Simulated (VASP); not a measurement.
# ZnO (P6_3mc) in VASP: notebook

Aim: see how the results for ZnO move with the level of theory and the settings. Levels: r2SCAN+D4, PBE. Tasks: relaxation of cell and atoms, single point.

Program: VASP 6.6.1. These are calculated values, not measurements. Logs are shortened: lines on timing, memory, paths and dates and some standing lists are left out, and cuts for length are marked.

**The experiment to reproduce.**

From “Electronic structure of alkaline earth and post-transition metal oxides”, 2009, arxiv:0908.1581, for a bulk crystal of ZnO: band gap 3.37 eV.

The results are compared with them further down.

### 1 The cell of the first run

The structure is hexagonal, space group P6_3mc (No. 186). The conventional cell has a = 3.249 Å, b = 3.249 Å, c = 5.206 Å, α = 90.00°, β = 90.00°, γ = 120.00°. Within 2.6 Å of Zn (site symmetry 3m) lie 4 O at 1.97 to 1.98 Å. Within 2.6 Å of O (site symmetry 3m) lie 4 Zn at 1.97 to 1.98 Å.

### 2 Relaxation of cell and atoms, r2SCAN+D4

The input, POSCAR:

```
ZnO
1.0
    3.2493080000      0.0000000000      0.0000000000
   -1.6246540000      2.8139830000      0.0000000000
    0.0000000000      0.0000000000      5.2057090000
Zn O
2 2
Direct
    0.3333333333      0.6666666667      0.5000000000
    0.6666666667      0.3333333333      0.0000000000
    0.6666666667      0.3333333333      0.3790100000
    0.3333333333      0.6666666667      0.8790100000
```

The input, INCAR.step1:

```
PREC     = Accurate       # precision mode
ENCUT    = 660            # plane-wave cutoff, eV
ISMEAR   = 1              # smearing method
SIGMA    = 0.05           # smearing width, eV
LREAL    = F              # projectors in reciprocal space
LASPH    = T              # aspherical terms in the spheres
NELM     = 120            # most SCF steps
GGA      = PE             # functional
ALGO     = Normal         # electronic algorithm
EDIFF    = 1E-5           # SCF threshold, eV
LWAVE    = T              # write WAVECAR
LCHARG   = F              # write CHGCAR
GGA_COMPAT= F            
IBRION   = 2              # ionic algorithm
ISIF     = 3              # what is computed and relaxed
EDIFFG   = -0.005         # ionic threshold
NELMIN   = 4            
NSW      = 100            # ionic steps
```

The input, INCAR.step2:

```
PREC     = Accurate       # precision mode
ENCUT    = 660            # plane-wave cutoff, eV
EDIFF    = 1E-7           # SCF threshold, eV
ISMEAR   = 1              # smearing method
SIGMA    = 0.05           # smearing width, eV
LREAL    = F              # projectors in reciprocal space
LASPH    = T              # aspherical terms in the spheres
NELM     = 120            # most SCF steps
ALGO     = Normal         # electronic algorithm
ISIF     = 3              # what is computed and relaxed
LWAVE    = F              # write WAVECAR
LCHARG   = F              # write CHGCAR
METAGGA  = R2SCAN         # meta-GGA
LMIXTAU  = T            
IVDW     = 13             # dispersion correction
VDW_S6   = 1.0          
VDW_S8   = 0.6018749    
VDW_A1   = 0.51559235   
VDW_A2   = 5.77342911   
IBRION   = 2              # ionic algorithm
NSW      = 80             # ionic steps
EDIFFG   = -0.01          # ionic threshold
ISTART   = 1            
GGA_COMPAT= F            
NELMIN   = 4
```

The input, KPOINTS:

```
regular mesh
0
Gamma
  6 6 3
```

Potentials or basis: VASP PAW PBE potentials, release 64 (Zn, O).

Command:

```bash
> cat potpaw_PBE.64/Zn/POTCAR potpaw_PBE.64/O/POTCAR > POTCAR
> cp INCAR.step1 INCAR
> mpirun -np 1 vasp_std > vasp.out
> cp INCAR.step2 INCAR
> mpirun -np 1 vasp_std > vasp.out
```

OUTCAR:

```text
PREC = Accurate
   ENCUT = 660
   EDIFF = 1E-7
   ISMEAR = 1
   LREAL = F
   LASPH = T
   NELM = 120
   ISIF = 3
   METAGGA = R2SCAN
   IVDW = 13
   IBRION = 2
   NSW = 80
   EDIFFG = -0.01
   ISTART = 1
   NELMIN = 4

 ion  position               nearest neighbor table
   1  0.333  0.667  0.500-   4 1.97   3 1.98   3 1.98   3 1.98
   2  0.667  0.333  0.000-   3 1.97   4 1.98   4 1.98   4 1.98
   3  0.667  0.333  0.379-   2 1.97   1 1.98   1 1.98   1 1.98
   4  0.333  0.667  0.879-   1 1.97   2 1.98   2 1.98   2 1.98

  LATTYP: Found a hexagonal cell.
 ALAT       =     3.2493080000
 C/A-ratio  =     1.6020977390

  Lattice vectors:

 A1 = (   3.2493080000,   0.0000000000,   0.0000000000)
 A2 = (  -1.6246540000,   2.8139830000,   0.0000000000)
 A3 = (   0.0000000000,   0.0000000000,   5.2057090000)

Analysis of symmetry for initial positions (statically):
=====================================================================
 Subroutine PRICEL returns:
 Original cell was already a primitive cell.

 Routine SETGRP: Setting up the symmetry group for a
 hexagonal supercell.

 Subroutine GETGRP returns: Found 12 space group operations
 (whereof  6 operations were pure point group operations)
 out of a pool of 24 trial point group operations.

The static configuration has the point symmetry C_3v.
 The point group associated with its full space group is C_6v.

Analysis of symmetry for dynamics (positions and initial velocities):
=====================================================================
 Subroutine PRICEL returns:
 Original cell was already a primitive cell.

 Routine SETGRP: Setting up the symmetry group for a
 hexagonal supercell.

 Subroutine GETGRP returns: Found 12 space group operations
 (whereof  6 operations were pure point group operations)
 out of a pool of 24 trial point group operations.

The dynamic configuration has the point symmetry C_3v.
 The point group associated with its full space group is C_6v.

 Subroutine INISYM returns: Found 12 space group operations
 (whereof  6 operations are pure point group operations),
 and found     1 'primitive' translations

----------------------------------------------------------------------------------------

                                     Primitive cell

  volume of cell :      47.5984

  direct lattice vectors                    reciprocal lattice vectors
     3.249308000  0.000000000  0.000000000     0.307757836  0.177684087  0.000000000
    -1.624654000  2.813983000  0.000000000     0.000000000  0.355368174  0.000000000
     0.000000000  0.000000000  5.205709000     0.000000000  0.000000000  0.192096792

  length of vectors
     3.249308000  3.249307764  5.205709000     0.355368148  0.355368174  0.192096792

  position of ions in fractional coordinates (direct lattice)
     0.333333333  0.666666667  0.500000000
     0.666666667  0.333333333  0.000000000
     0.666666667  0.333333333  0.379010000
     0.333333333  0.666666667  0.879010000

  ion indices of the primitive-cell ions
   primitive index   ion index
                 1           1
                 2           2
                 3           3
                 4           4

----------------------------------------------------------------------------------------

 KPOINTS: regular mesh

Automatic generation of k-mesh.
 Grid dimensions read from file:
 generate k-points for:    6    6    3

 Generating k-lattice:

  Cartesian coordinates                     Fractional coordinates (reciprocal lattice)
     0.051292973  0.029614014  0.000000000     0.166666667  0.000000000  0.000000000
     0.000000000  0.059228029  0.000000000     0.000000000  0.166666667  0.000000000
     0.000000000  0.000000000  0.064032264     0.000000000  0.000000000  0.333333333

  Length of vectors
     0.059228025  0.059228029  0.064032264

  Shift w.r.t. Gamma in fractional coordinates (k-lattice)
     0.000000000  0.000000000  0.000000000

 Subroutine IBZKPT returns following result:
 ===========================================

 Found     14 irreducible k-points:

 Following reciprocal coordinates:
            Coordinates               Weight
  0.000000  0.000000  0.000000      1.000000
  0.166667  0.000000  0.000000      6.000000
  0.333333  0.000000  0.000000      6.000000
  0.500000 -0.000000  0.000000      3.000000
  0.166667  0.166667  0.000000      6.000000
  0.333333  0.166667  0.000000     12.000000
  0.333333  0.333333  0.000000      2.000000
  0.000000  0.000000  0.333333      2.000000
  0.166667  0.000000  0.333333     12.000000
  0.333333  0.000000  0.333333     12.000000
  0.500000 -0.000000  0.333333      6.000000
  0.166667  0.166667  0.333333     12.000000
  0.333333  0.166667  0.333333     24.000000
  0.333333  0.333333  0.333333      4.000000
   k-points           NKPTS =     14   k-points in BZ     NKDIM =     14   number of bands    NBANDS=     22
   number of dos      NEDOS =    301   number of ions     NIONS =      4
   total plane-waves  NPLWV =  37632
   dimension x,y,z NGX =    28 NGY =   28 NGZ =   48
   dimension x,y,z NGXF=    56 NGYF=   56 NGZF=   96
   ions per type =               2   2
   NGX,Y,Z   is equivalent  to a cutoff of  14.33, 14.33, 15.33 a.u.
   NGXF,Y,Z  is equivalent  to a cutoff of  28.65, 28.65, 30.66 a.u.
 SYSTEM =  unknown system
   PREC   = accura    normal or accurate (medium, high low for compatibility)
   ISTART =      1    job   : 0-new  1-cont  2-samecut
   ICHARG =      0    charge: 1-file 2-atom 10-const
   ISPIN  =      1    spin polarized calculation?
   LNONCOLLINEAR =      F non collinear calculations
   LSORBIT =      F    spin-orbit coupling
   LASPH  =      T    aspherical Exc in radial PAW
   ENCUT  =  660.0 eV  48.51 Ry    6.96 a.u.   6.81  6.81 10.90*2*pi/ulx,y,z
   NELM   =    120;   NELMIN=  4; NELMDL=  0     # of ELM steps
   EDIFF  = 0.1E-06   stopping-criterion for ELM
   LREAL  =      F    real-space projection
   EDIFFG = -.1E-01   stopping-criterion for IOM
   NSW    =     80    number of steps for IOM
   IBRION =      2    ionic relax: 0-MD 1-quasi-New 2-CG
   NFREE  =      1    steps in history (QN), initial steepest desc. (CG)
   ISIF   =      3    stress and relaxation
   ISYM   =      2    0-nonsym 1-usesym 2-fastsym
   POTIM  = 0.5000    time-step for ionic-motion
   TEBEG  =    0.0;   TEEND  =   0.0 temperature during run
   PSTRESS=    0.0 pullay stress
   NELECT =      36.0000    total number of electrons
   NUPDOWN=      -1.0000    fix difference up-down
   EMIN   =  10.00;   EMAX   =-10.00  energy-range for DOS
   EFERMI =   0.00;   METHOD = LEGACY
   ISMEAR =     1;   SIGMA  =   0.05  broadening in eV -4-tet -1-fermi 0-gaus
   EFERMI_NEDOS =   21; number of points for ismear=-14 and -15
   IALGO  =     38    algorithm
   IMIX   =      4    mixing-type and parameters
     AMIX     =   0.40;   BMIX     =  1.00
     AMIX_MAG =   1.60;   BMIX_MAG =  1.00
  volume/ion in A,a.u.               =      11.90        80.30
  Fermi-wavevector in a.u.,A,eV,Ry     =   1.491574  2.818667 30.270162  2.224794
  Thomas-Fermi vector in A             =   2.604212
   LORBIT       =      0    0 simple, 1 ext, 2 COOP (PROOUT), +10 PAW based schemes
   METAGGA = R2SCAN    functional components
   LHFCALC =     F    Hartree Fock is set to
   AEXX    =    0.0000 exact exchange contribution
   IVDW    =    13    specifies the selected vdW correction
   LEPSILON=     F    determine dielectric tensor
   LRPA    =     F    only Hartree local field effects (RPA)
 conjugate gradient relaxation of ions
 non-spin polarized calculation
 Methfessel and Paxton  Order N= 1 SIGMA  =   0.05
  energy-cutoff  :      660.00
  volume of cell :       47.60
 maximum number of plane-waves:      1851
 NGX is ok and might be reduce to    28

--------------------------------------- Ionic step        1  -------------------------------------------

 number of electron      36.0000000 magnetization

 Free energy of the ion-electron system (eV)
  ---------------------------------------------------
  ext. energy  EPLUGINS =         0.00000000
  ---------------------------------------------------
  free energy    TOTEN  =       -36.32632784 eV

  energy without entropy =      -36.32638557  energy(sigma->0) =      -36.32634708

------------------------ aborting loop because EDIFF is reached ----------------------------------------

  DFT-D4 for vdW energy calculation

  Edisp (eV):   -0.37149

  FORCE on cell =-STRESS in cart. coord.  units (eV):
  Direction    XX          YY          ZZ          XY          YZ          ZX
  --------------------------------------------------------------------------------------
  -------------------------------------------------------------------------------------
  Total      -0.68184    -0.68184    -0.23494     0.00000     0.00000     0.00000
  in kB     -22.95112   -22.95112    -7.90809     0.00000     0.00000     0.00000
  external pressure =      -17.94 kB  Pullay stress =        0.00 kB

 VOLUME and BASIS-vectors are now :
 -----------------------------------------------------------------------------
  energy-cutoff  :      660.00
  volume of cell :       47.60
      direct lattice vectors                 reciprocal lattice vectors
     3.249308000  0.000000000  0.000000000     0.307757836  0.177684087  0.000000000
    -1.624654000  2.813983000  0.000000000     0.000000000  0.355368174  0.000000000
     0.000000000  0.000000000  5.205709000     0.000000000  0.000000000  0.192096792
[... 169 lines left out ...]
 POSITION                                       TOTAL-FORCE (eV/Angst)
 -----------------------------------------------------------------------------------
     -0.00000      1.86584      2.59562        -0.000000      0.000000     -0.007207
      1.61587      0.93292      5.19362        -0.000000     -0.000000     -0.007207
      1.61587      0.93292      1.97172        -0.000000      0.000000      0.007207
     -0.00000      1.86584      4.56973         0.000000     -0.000000      0.007207
 -----------------------------------------------------------------------------------
    total drift:                                0.000000      0.000000      0.013215

  FREE ENERGIE OF THE ION-ELECTRON SYSTEM (eV)
  ---------------------------------------------------
  free  energy   TOTEN  =       -36.7026127273 eV

  energy  without entropy=      -36.7026671560  energy(sigma->0) =      -36.70263087

--------------------------------------- Ionic step        6  -------------------------------------------

 number of electron      35.9999993 magnetization

 Free energy of the ion-electron system (eV)
  ---------------------------------------------------
  ext. energy  EPLUGINS =         0.00000000
  ---------------------------------------------------
  free energy    TOTEN  =       -36.32642145 eV

  energy without entropy =      -36.32647568  energy(sigma->0) =      -36.32643953

 E-fermi :   1.0015     XC(G=0): -11.7310

 val. band max:        0.9594572868   @ k =   0.0000   0.0000   0.0000
 cond. band min:       2.2032808909   @ k =   0.0000   0.0000   0.0000
 fundamental gap:      1.2438236041
 Fermi energy:         1.0015195919

 k-point     1 :       0.0000    0.0000    0.0000
  band No.  band energies     occupation
      1     -18.2220      2.00000
      2     -17.5179      2.00000
      3      -4.9235      2.00000
      4      -4.9235      2.00000
      5      -4.8606      2.00000
      6      -4.8257      2.00000
[... 14 lines left out ...]
     21       9.8158      0.00000
     22      14.7047      0.00000
[... 349 lines left out ...]
 POSITION                                       TOTAL-FORCE (eV/Angst)
 -----------------------------------------------------------------------------------
     -0.00000      1.86567      2.59716        -0.000000      0.000000      0.006771
      1.61572      0.93284      5.19712         0.000000      0.000000      0.006771
      1.61572      0.93284      1.97361        -0.000000     -0.000000     -0.006771
     -0.00000      1.86567      4.57357         0.000000     -0.000000     -0.006771
 -----------------------------------------------------------------------------------
    total drift:                                0.000000      0.000000      0.012816

  FREE ENERGIE OF THE ION-ELECTRON SYSTEM (eV)
  ---------------------------------------------------
  free  energy   TOTEN  =       -36.7026257864 eV

  energy  without entropy=      -36.7026800209  energy(sigma->0) =      -36.70264386

 reached required accuracy - stopping structural energy minimisation
```

It took 12 min on 1 thread of Intel Xeon 8481C, shared host; peak memory 0.21 GiB.

What came out:

| Item | Value |
| --- | --- |
| Free energy | -36.7026 eV |
| Relaxed volume | 11.76 Å³/atom |
| Relaxed cell | a = 3.231 Å, b = 3.231 Å, c = 5.200 Å, α = 90.00°, β = 90.00°, γ = 120.00° |
| Space group after relaxing (to 0.1 Å) | P6_3mc (No. 186) |
| Energy gained by relaxing | 1.2 meV/atom |
| Ionic steps | 6 |
| Pressure after relaxing | 0.0 GPa |
| Largest force after relaxing | 0.007 eV/Å |
| Band gap on the k mesh | 1.24 eV |
| Dispersion energy per atom | -0.094 eV |

Forces in eV/Å, atoms in the order of the input:
```
Zn   0.000  0.000  0.007
Zn   0.000  0.000  0.007
O    0.000  0.000 -0.007
O    0.000  0.000 -0.007
```

The path:
| step | energy change (eV) | largest force (eV/Å) | pressure (GPa) | volume (Å³) |
| --- | --- | --- | --- | --- |
| 1 | 0.0000 | 0.0754 | -1.79 | 47.60 |
| 2 | -0.0038 | 0.0314 | 1.15 | 46.69 |
| 3 | -0.0048 | 0.0028 | 0.22 | 46.96 |
| 4 | -0.0048 | 0.0086 | 0.06 | 47.01 |
| 5 | -0.0048 | 0.0072 | 0.10 | 47.00 |
| 6 | -0.0048 | 0.0068 | 0.03 | 47.02 |

Final structure:
```
CELL_PARAMETERS angstrom
3.23144 0.00000 0.00000
-1.61572 2.79851 0.00000
0.00000 0.00000 5.19991
ATOMIC_POSITIONS crystal
Zn 0.33333 0.66667 0.49946
Zn 0.66667 0.33333 0.99946
O 0.66667 0.33333 0.37955
O 0.33333 0.66667 0.87955
```

Levels at points of the mesh, in eV from the valence-band top:
```tsv
k point	band 16	band 17	band 18	band 19	band 20	band 21
(0.00, 0.00, 0.00)	-0.10	0.00	0.00	1.24	5.89	8.86
(0.50, 0.00, 0.00)	-2.35	-1.31	-0.88	6.45	7.37	8.10
```

Caveat: the PAW data sets were made with another functional, which shifts forces and pressure a little. r2SCAN opens gaps a little over a GGA but as a rule still falls short of measured ones.

### 3 Single point, PBE

This run uses another cell than the first one, of 12.32 Å³/atom.

The input, INCAR:

```
PREC = Accurate
ENCUT = 600
EDIFF = 1E-6
ISMEAR = 1
SIGMA = 0.05
LREAL = F
LASPH = T
NELM = 120
ALGO = Normal
ISIF = 2
LWAVE = F
LCHARG = F
GGA = PE
NBANDS = 26
GGA_COMPAT = F
```

The input, KPOINTS:

```
Automatic mesh
0
Gamma
  6 6 3
```

The input, POSCAR:

```
ZnO
1.0
    3.2793817438      0.0000000000      0.0000000000
   -1.6396908719      2.8400278988      0.0000000000
    0.0000000000      0.0000000000      5.2915731378
Zn O
2 2
Direct
    0.3333333333      0.6666666667      0.4999109336
    0.6666666667      0.3333333333     -0.0000890664
    0.6666666667      0.3333333333      0.3790990664
    0.3333333333      0.6666666667      0.8790990664
```

Potentials or basis: VASP PAW PBE potentials, release 64 (Zn, O).

Command:

```bash
> cat potpaw_PBE.64/Zn/POTCAR potpaw_PBE.64/O/POTCAR > POTCAR
> mpirun -np 1 vasp_std > vasp.out
```

Wall time 24 s (1 thread of Intel Xeon 8481C, shared host); peak memory 0.17 GiB.

It converged, with:

* Free energy: -17.8608 eV
* Pressure: 0.8 GPa
* Band gap on the k mesh: 0.73 eV

Levels at points of the mesh, in eV from the valence-band top:
```tsv
k point	band 16	band 17	band 18	band 19	band 20	band 21
(0.00, 0.00, 0.00)	-0.08	0.00	0.00	0.73	5.09	8.08
(0.50, 0.00, 0.00)	-2.15	-1.23	-0.79	5.62	6.82	7.53
```

Caveat: semilocal functionals underestimate gaps, and a narrow one can read as zero.

### 4 How close it comes

Step 3. A measured gap of ZnO is 3.37 eV (quoted in “Electronic structure of alkaline earth and post-transition metal oxides”, 2009, arxiv:0908.1581); the calculated 0.73 eV misses it by -2.64 eV. So large a miss can be the level of theory's own, or it may mean another phase, state or a wrong row. The value is that of PBE, without temperature or zero-point motion. Semilocal functionals fall short of measured gaps as a rule.
